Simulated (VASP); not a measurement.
# ScAl2 (I-42m) in VASP: single point with PBE

Aim: the single point of ScAl2 with PBE.

Program: VASP 6.6.1. These are calculated values, not measurements. Logs are shortened: lines on timing, memory, paths and dates and some standing lists are left out, and cuts for length are marked.

## Step 1: The cell of the first run

Symmetry: I-42m, No. 121, tetragonal system. Conventional cell: a = 5.983 Å, b = 5.983 Å, c = 4.976 Å, α = 90.00°, β = 90.00°, γ = 90.00°. Within 2.3 Å of Sc (site symmetry -42m) lie 4 Al at 1.73 Å. Within 2.7 Å of Sc (site symmetry -42m) lie 4 Al at 2.05 Å and 2 Sc at 2.49 Å. Within 2.3 Å of Al (site symmetry m) lie 2 Sc at 1.73 to 2.05 Å.

The cell was built from a structure type or drawn by symmetry, and may not be a known phase.

## Step 2: Single point, PBE

INCAR

```
SYSTEM = ScAl2
ALGO = Fast
EDIFF = 1E-6
ENCUT = 520
GGA = PE
ISIF = 2
ISMEAR = 0
LASPH = .TRUE.
LCHARG = .FALSE.
LREAL = .FALSE.
LWAVE = .FALSE.
NBANDS = 26
NELM = 100
PREC = Accurate
SIGMA = 0.1
```

KPOINTS

```
k-points
0
G
  4 4 4
  0 0 0
```

POSCAR

```
ScAl2
1.0
   -2.9916256800      2.9916256800      2.4879155600
    2.9916256800     -2.9916256800      2.4879155600
    2.9916256800      2.9916256800     -2.4879155600
Sc Al
2 4
Direct
    0.0000000000      0.0000000000      0.0000000000
    0.5000000000      0.5000000000      0.0000000000
    0.3666999900      0.3666999900      0.3334000100
    0.6333000100      0.9667000200      0.0000000000
    0.0332999800      0.0332999800      0.6665999900
    0.9667000200      0.6333000100      0.0000000000
```

Potentials or basis: VASP PAW PBE potentials, release 64 (Sc_sv, Al).

Run with:

```console
$ cat potpaw_PBE.64/Sc_sv/POTCAR potpaw_PBE.64/Al/POTCAR > POTCAR
$ mpirun -np 1 vasp_std > vasp.out
```

OUTCAR:

```text
SYSTEM = ScAl2
   EDIFF = 1E-6
   ENCUT = 520
   GGA = PE
   ISIF = 2
   ISMEAR = 0
   LASPH = .TRUE.
   LREAL = .FALSE.
   NELM = 100
   PREC = Accurate

 ion  position               nearest neighbor table
   1  0.000  0.000  0.000-   3 1.73   4 1.73   5 1.73   6 1.73   2 2.49   2 2.49   4 3.19   6 3.19
                             5 3.19   3 3.19
   2  0.500  0.500  0.000-   3 2.05   4 2.05   5 2.05   6 2.05   1 2.49   1 2.49   3 2.99   4 2.99
                             6 2.99   5 2.99
   3  0.367  0.367  0.333-   1 1.73   2 2.05   6 2.82   4 2.82   5 2.82   5 2.86   5 2.86   2 2.99
                             1 3.19   6 3.19   6 3.19   4 3.19   4 3.19
   4  0.633  0.967  0.000-   1 1.73   2 2.05   3 2.82   5 2.82   6 2.82   6 2.86   6 2.86   2 2.99
                             1 3.19   3 3.19   5 3.19   5 3.19   3 3.19
   5  0.033  0.033  0.667-   1 1.73   2 2.05   4 2.82   6 2.82   3 2.82   3 2.86   3 2.86   2 2.99
                             1 3.19   4 3.19   6 3.19   6 3.19   4 3.19
   6  0.967  0.633  0.000-   1 1.73   2 2.05   3 2.82   5 2.82   4 2.82   4 2.86   4 2.86   2 2.99
                             1 3.19   5 3.19   3 3.19   5 3.19   3 3.19

  LATTYP: Found a body centered tetragonal cell.
 ALAT       =     5.9832513600
 C/A-ratio  =     0.8316266225

  Lattice vectors:

 A1 = (  -2.9916256800,   2.9916256800,   2.4879155600)
 A2 = (   2.9916256800,  -2.9916256800,   2.4879155600)
 A3 = (   2.9916256800,   2.9916256800,  -2.4879155600)

Analysis of symmetry for initial positions (statically):
=====================================================================
 Subroutine PRICEL returns:
 Original cell was already a primitive cell.

 Routine SETGRP: Setting up the symmetry group for a
 body centered tetragonal supercell.

 Subroutine GETGRP returns: Found  8 space group operations
 (whereof  8 operations were pure point group operations)
 out of a pool of 16 trial point group operations.

The static configuration has the point symmetry D_2d.

Analysis of symmetry for dynamics (positions and initial velocities):
=====================================================================
 Subroutine PRICEL returns:
 Original cell was already a primitive cell.

 Routine SETGRP: Setting up the symmetry group for a
 body centered tetragonal supercell.

 Subroutine GETGRP returns: Found  8 space group operations
 (whereof  8 operations were pure point group operations)
 out of a pool of 16 trial point group operations.

The dynamic configuration has the point symmetry D_2d.

 Subroutine INISYM returns: Found  8 space group operations
 (whereof  8 operations are pure point group operations),
 and found     1 'primitive' translations

----------------------------------------------------------------------------------------

                                     Primitive cell

  volume of cell :      89.0656

  direct lattice vectors                    reciprocal lattice vectors
    -2.991625680  2.991625680  2.487915560     0.000000000  0.167133209  0.200971451
     2.991625680 -2.991625680  2.487915560     0.167133209  0.000000000  0.200971451
     2.991625680  2.991625680 -2.487915560     0.167133209  0.167133209  0.000000000

  length of vectors
     4.908092527  4.908092527  4.908092527     0.261386751  0.261386751  0.236362051

  position of ions in fractional coordinates (direct lattice)
     0.000000000  0.000000000  0.000000000
     0.500000000  0.500000000  0.000000000
     0.366699990  0.366699990  0.333400010
     0.633300010  0.966700020  0.000000000
     0.033299980  0.033299980  0.666599990
     0.966700020  0.633300010  0.000000000

  ion indices of the primitive-cell ions
   primitive index   ion index
                 1           1
                 2           2
                 3           3
                 4           4
                 5           5
                 6           6

----------------------------------------------------------------------------------------

 KPOINTS: k-points

Automatic generation of k-mesh.
 Grid dimensions read from file:
 generate k-points for:    4    4    4

 Generating k-lattice:

  Cartesian coordinates                     Fractional coordinates (reciprocal lattice)
     0.000000000  0.041783302  0.050242863     0.250000000  0.000000000  0.000000000
     0.041783302  0.000000000  0.050242863     0.000000000  0.250000000  0.000000000
     0.041783302  0.041783302  0.000000000     0.000000000  0.000000000  0.250000000

  Length of vectors
     0.065346688  0.065346688  0.059090513

  Shift w.r.t. Gamma in fractional coordinates (k-lattice)
     0.000000000  0.000000000  0.000000000

 Subroutine IBZKPT returns following result:
 ===========================================

 Found     13 irreducible k-points:

 Following reciprocal coordinates:
            Coordinates               Weight
  0.000000  0.000000  0.000000      1.000000
  0.250000 -0.000000  0.000000      8.000000
  0.500000 -0.000000  0.000000      4.000000
  0.250000  0.250000  0.000000      8.000000
  0.500000  0.250000  0.000000     16.000000
 -0.250000  0.250000  0.000000      4.000000
  0.500000  0.500000  0.000000      2.000000
  0.250000  0.250000  0.250000      2.000000
 -0.250000  0.250000  0.250000      4.000000
  0.500000  0.500000  0.250000      4.000000
 -0.250000  0.500000  0.250000      8.000000
 -0.250000 -0.250000  0.250000      2.000000
  0.500000  0.500000  0.500000      1.000000
   k-points           NKPTS =     13   k-points in BZ     NKDIM =     13   number of bands    NBANDS=     26
   number of dos      NEDOS =    301   number of ions     NIONS =      6
   total plane-waves  NPLWV =  64000
   dimension x,y,z NGX =    40 NGY =   40 NGZ =   40
   dimension x,y,z NGXF=    80 NGYF=   80 NGZF=   80
   ions per type =               2   4
   NGX,Y,Z   is equivalent  to a cutoff of  13.55, 13.55, 13.55 a.u.
   NGXF,Y,Z  is equivalent  to a cutoff of  27.10, 27.10, 27.10 a.u.
 SYSTEM =  ScAl2
   PREC   = accura    normal or accurate (medium, high low for compatibility)
   ISTART =      0    job   : 0-new  1-cont  2-samecut
   ICHARG =      2    charge: 1-file 2-atom 10-const
   ISPIN  =      1    spin polarized calculation?
   LNONCOLLINEAR =      F non collinear calculations
   LSORBIT =      F    spin-orbit coupling
   LASPH  =      T    aspherical Exc in radial PAW
   ENCUT  =  520.0 eV  38.22 Ry    6.18 a.u.   9.13  9.13  9.13*2*pi/ulx,y,z
   NELM   =    100;   NELMIN=  2; NELMDL= -5     # of ELM steps
   EDIFF  = 0.1E-05   stopping-criterion for ELM
   LREAL  =      F    real-space projection
   EDIFFG = 0.1E-04   stopping-criterion for IOM
   NSW    =      0    number of steps for IOM
   IBRION =     -1    ionic relax: 0-MD 1-quasi-New 2-CG
   NFREE  =      0    steps in history (QN), initial steepest desc. (CG)
   ISIF   =      2    stress and relaxation
   ISYM   =      2    0-nonsym 1-usesym 2-fastsym
   POTIM  = 0.5000    time-step for ionic-motion
   TEBEG  =    0.0;   TEEND  =   0.0 temperature during run
   PSTRESS=    0.0 pullay stress
   NELECT =      34.0000    total number of electrons
   NUPDOWN=      -1.0000    fix difference up-down
   EMIN   =  10.00;   EMAX   =-10.00  energy-range for DOS
   EFERMI =   0.00;   METHOD = LEGACY
   ISMEAR =     0;   SIGMA  =   0.10  broadening in eV -4-tet -1-fermi 0-gaus
   EFERMI_NEDOS =   21; number of points for ismear=-14 and -15
   IALGO  =     68    algorithm
   IMIX   =      4    mixing-type and parameters
     AMIX     =   0.40;   BMIX     =  1.00
     AMIX_MAG =   1.60;   BMIX_MAG =  1.00
  volume/ion in A,a.u.               =      14.84       100.17
  Fermi-wavevector in a.u.,A,eV,Ry     =   1.187584  2.244209 19.189063  1.410356
  Thomas-Fermi vector in A             =   2.323732
   LORBIT       =      0    0 simple, 1 ext, 2 COOP (PROOUT), +10 PAW based schemes
   GGA     = PE    functional components
   LHFCALC =     F    Hartree Fock is set to
   AEXX    =    0.0000 exact exchange contribution
   IVDW    =     0    specifies the selected vdW correction
   LEPSILON=     F    determine dielectric tensor
   LRPA    =     F    only Hartree local field effects (RPA)
 non-spin polarized calculation
 RMM-DIIS sequential band-by-band and
 Gauss-broadening in eV      SIGMA  =   0.10
  energy-cutoff  :      520.00
  volume of cell :       89.07
 maximum number of plane-waves:      2424
 NGX is ok and might be reduce to    40
   NGX = 19   NGY = 19   NGZ = 19

 number of electron      33.9999996 magnetization

 Free energy of the ion-electron system (eV)
  ---------------------------------------------------
  ext. energy  EPLUGINS =         0.00000000
  ---------------------------------------------------
  free energy    TOTEN  =         6.63902157 eV

  energy without entropy =        6.67795159  energy(sigma->0) =        6.65848658

 E-fermi :   7.3269     XC(G=0): -10.6397

 val. band max:        7.3179455011   @ k =   0.5000   0.2500   0.0000
 cond. band min:       7.3558532665   @ k =   0.2500   0.2500   0.0000
 fundamental gap:      0.0379077653
 Fermi energy:         7.3268779181

 k-point     1 :       0.0000    0.0000    0.0000
  band No.  band energies     occupation
      1     -40.7137      2.00000
      2     -40.2615      2.00000
      3     -21.0864      2.00000
      4     -20.0248      2.00000
      5     -20.0248      2.00000
      6     -19.4213      2.00000
[... 18 lines left out ...]
     25      11.1318      0.00000
     26      12.3918      0.00000

 k-point     2 :       0.2500   -0.0000    0.0000
  band No.  band energies     occupation
      1     -40.6503      2.00000
      2     -40.3296      2.00000
      3     -20.7586      2.00000
      4     -20.0062      2.00000
      5     -20.0060      2.00000
      6     -19.4502      2.00000
[... 18 lines left out ...]
     25      11.0599      0.00000
     26      13.4168      0.00000

 k-point     3 :       0.5000   -0.0000    0.0000
  band No.  band energies     occupation
      1     -40.5114      2.00000
      2     -40.4731      2.00000
      3     -19.9879      2.00000
      4     -19.9850      2.00000
      5     -19.9697      2.00000
      6     -19.8630      2.00000
[... 18 lines left out ...]
     25      12.2474      0.00000
     26      13.0165      0.00000

 k-point     4 :       0.2500    0.2500    0.0000
  band No.  band energies     occupation
      1     -40.5114      2.00000
      2     -40.4731      2.00000
      3     -19.9866      2.00000
      4     -19.9856      2.00000
      5     -19.9709      2.00000
      6     -19.8629      2.00000
[... 18 lines left out ...]
     25      11.7847      0.00000
     26      12.3713      0.00000

 k-point     5 :       0.5000    0.2500    0.0000
  band No.  band energies     occupation
      1     -40.6489      2.00000
      2     -40.3301      2.00000
      3     -20.7635      2.00000
      4     -20.0234      2.00000
      5     -20.0055      2.00000
      6     -19.4506      2.00000
[... 18 lines left out ...]
     25      11.7997      0.00000
     26      12.9687      0.00000

 k-point     6 :      -0.2500    0.2500    0.0000
  band No.  band energies     occupation
      1     -40.7126      2.00000
      2     -40.2618      2.00000
      3     -21.0902      2.00000
      4     -20.0409      2.00000
      5     -20.0242      2.00000
      6     -19.4218      2.00000
[... 108 lines left out ...]
 k-point    10 :       0.5000    0.5000    0.2500
  band No.  band energies     occupation
      1     -40.7104      2.00000
      2     -40.2623      2.00000
      3     -21.0978      2.00000
      4     -20.0565      2.00000
      5     -20.0395      2.00000
      6     -19.4194      2.00000
[... 18 lines left out ...]
     25      11.6567      0.00000
     26      13.8910      0.00000

 k-point    11 :      -0.2500    0.5000    0.2500
  band No.  band energies     occupation
      1     -40.6476      2.00000
      2     -40.3307      2.00000
      3     -20.7683      2.00000
      4     -20.0225      2.00000
      5     -20.0223      2.00000
      6     -19.4467      2.00000
[... 18 lines left out ...]
     25      11.5999      0.00000
     26      12.9955      0.00000

 k-point    12 :      -0.2500   -0.2500    0.2500
  band No.  band energies     occupation
      1     -40.5115      2.00000
      2     -40.4731      2.00000
      3     -19.9854      2.00000
      4     -19.9854      2.00000
      5     -19.9726      2.00000
      6     -19.8628      2.00000
[... 18 lines left out ...]
     25      11.5998      0.00000
     26      12.7355      0.00000

 k-point    13 :       0.5000    0.5000    0.5000
  band No.  band energies     occupation
      1     -40.7093      2.00000
      2     -40.2626      2.00000
      3     -21.1017      2.00000
      4     -20.0556      2.00000
      5     -20.0556      2.00000
      6     -19.4161      2.00000
[... 18 lines left out ...]
     25      13.2951      0.00000
     26      14.8446      0.00000

------------------------ aborting loop because EDIFF is reached ----------------------------------------

  FORCE on cell =-STRESS in cart. coord.  units (eV):
  Direction    XX          YY          ZZ          XY          YZ          ZX
  --------------------------------------------------------------------------------------
  -------------------------------------------------------------------------------------
  Total       45.8036715     45.8036715     74.5460862      0.0000000      0.0000000      0.0000000
  in kB      823.9497776    823.9497776   1340.9892514      0.0000000      0.0000000      0.0000000
  external PRESSURE =     996.2962689 kB  Pullay stress =       0.0000000 kB

 VOLUME and BASIS-vectors are now :
 -----------------------------------------------------------------------------
  energy-cutoff  :      520.00
  volume of cell :       89.07
      direct lattice vectors                 reciprocal lattice vectors
    -2.991625680  2.991625680  2.487915560     0.000000000  0.167133209  0.200971451
     2.991625680 -2.991625680  2.487915560     0.167133209  0.000000000  0.200971451
     2.991625680  2.991625680 -2.487915560     0.167133209  0.167133209  0.000000000

 POSITION                                       TOTAL-FORCE (eV/Angst)
 -----------------------------------------------------------------------------------
      0.00000      0.00000      0.00000        -0.000000      0.000000      0.000000
      0.00000      0.00000      2.48792        -0.000000      0.000000      0.000000
      0.99741      0.99741      0.99517        13.068581     13.068581      3.489196
      0.99741     -0.99741      3.98066        13.068581    -13.068581     -3.489196
      1.99422      1.99422     -1.49275       -13.068581    -13.068581      3.489196
     -0.99741      0.99741      3.98066       -13.068581     13.068581     -3.489196
 -----------------------------------------------------------------------------------
    total drift:                               -0.000002     -0.000002     -0.000003

  FREE ENERGIE OF THE ION-ELECTRON SYSTEM (eV)
  ---------------------------------------------------
  free  energy   TOTEN  =         6.6390215703 eV

  energy  without entropy=        6.6779515936  energy(sigma->0) =        6.65848658
```

It took 74 s on 1 thread of AMD EPYC 7R43 (Zen 3), shared host; peak memory 0.2 GiB.

What came out:

- Free energy: 6.6390 eV
- Pressure: 99.6 GPa
- Largest force: 18.808 eV/Å
- Band gap on the k mesh: zero (bands 17 and 18 overlap by 1.17 eV)

Forces in eV/Å, atoms in the order of the input:
```
Sc    0.000   0.000   0.000
Sc    0.000   0.000   0.000
Al   13.069  13.069   3.489
Al   13.069 -13.069  -3.489
Al  -13.069 -13.069   3.489
Al  -13.069  13.069  -3.489
```

Caveat: the k points lie up to 0.41 Å⁻¹ apart, too coarse for converged energies and pressures of a metal; atoms lie so close that the PAW spheres overlap strongly, which falsifies energies and pressures; forces of over 1 eV/Å act on the atoms, so gaps and moduli don't describe the material at rest.
